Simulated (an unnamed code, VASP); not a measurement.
# Cr: VASP beside the unnamed code

INCAR

```
SYSTEM = Cr
PREC = Accurate
ENCUT = 520
EDIFF = 1E-7
ISMEAR = -1
SIGMA = 0.05
LREAL = .False.
LASPH = .True.
NELM = 150
ALGO = Normal
ISIF = 2
LWAVE = .False.
LCHARG = .False.
ISPIN = 2
MAGMOM = 3.003 -3.003
LORBIT = 11
LMAXMIX = 4
GGA = RP
NBANDS = 23
```

File KPOINTS:

```
Automatic mesh
0
Gamma
  11 11 11
  0 0 0
```

POSCAR

```
Cr
1.0
    0.0000000000      2.9138393036      2.9138393036
    2.9138393036      0.0000000000      2.9138393036
    2.9138393036      2.9138393036      0.0000000000
Cr
2
Direct
    0.1250000000      0.1250000000      0.1250000000
    0.8750000000      0.8750000000      0.8750000000
```

Input for the unnamed code:

```yaml
crystal:
  lattice:
    - [0.0, 2.9138393036, 2.9138393036]
    - [2.9138393036, 0.0, 2.9138393036]
    - [2.9138393036, 2.9138393036, 0.0]
  atoms:
    - { symbol: Cr, position: [0.125, 0.125, 0.125], spin: 3.003 }
    - { symbol: Cr, position: [0.875, 0.875, 0.875], spin: -3.003 }
hamiltonian:
  xc: rpbe
  pseudopotentials:
    kind: paw
    paw:
      Cr: "pseudopotentials/Cr.paw"
basis:
  ecutwfc: 420
  fft_grid_basis: typed
kpoints:
  mp_grid: { grid: [11, 11, 11], shift: [0, 0, 0] }
magnetization:
  spin_polarized: true
scf:
  occupations: { method: fermi_dirac, width: 0.05 }
  lower_state_search: "off"
output:
  stress: true
```

Alike in both runs: task single point; functional RPBE; k mesh 11 × 11 × 11; occupations fermi-dirac, width 0.05 eV; collinear spin.

|  | VASP | unnamed code |
| --- | --- | --- |
| version | VASP 6.6.1 | unnamed code |
| potentials or method | VASP PAW PBE potentials, release 64 (Cr_pv) | plane waves (420 eV) with PAW, scalar-relativistic |
| plane-wave cutoff (eV) | 520 | 420 |
| valence electrons in the cell | 24 | 28 |

The unnamed code gave:

```
pressure (GPa)                                                : -2.1
net moment per atom (μB)                                      : 0.00
size of the moment on the site where the two differ most (μB) : 3.27
```

Task: What did VASP give for the same quantities?

Result: Pressure (GPa): -2.0; net moment per atom (μB): 0.00; size of the moment on the site where the two differ most (μB): 3.46.

VASP's potentials were made for PBE, not for RPBE. Site moments also hang on the region over which each program counts them. VASP's potentials hold 24 valence electrons a cell and the unnamed code's 28, so a difference there can come from the potentials and not from the codes.

Run times:

|  | VASP | unnamed code |
| --- | --- | --- |
| wall time | not given | 5.8 s |
| run on | 1 core | 2 threads |
| processor | Intel Xeon 6975P-C (Granite Rapids) | Arm Neoverse V2 |
| launch command | `mpirun -np 1 vasp_std > vasp.out` | not recorded |

Each run was timed once on a host shared with other jobs, which can slow it. A time includes anything else that the run computed. The unnamed code was a development build.
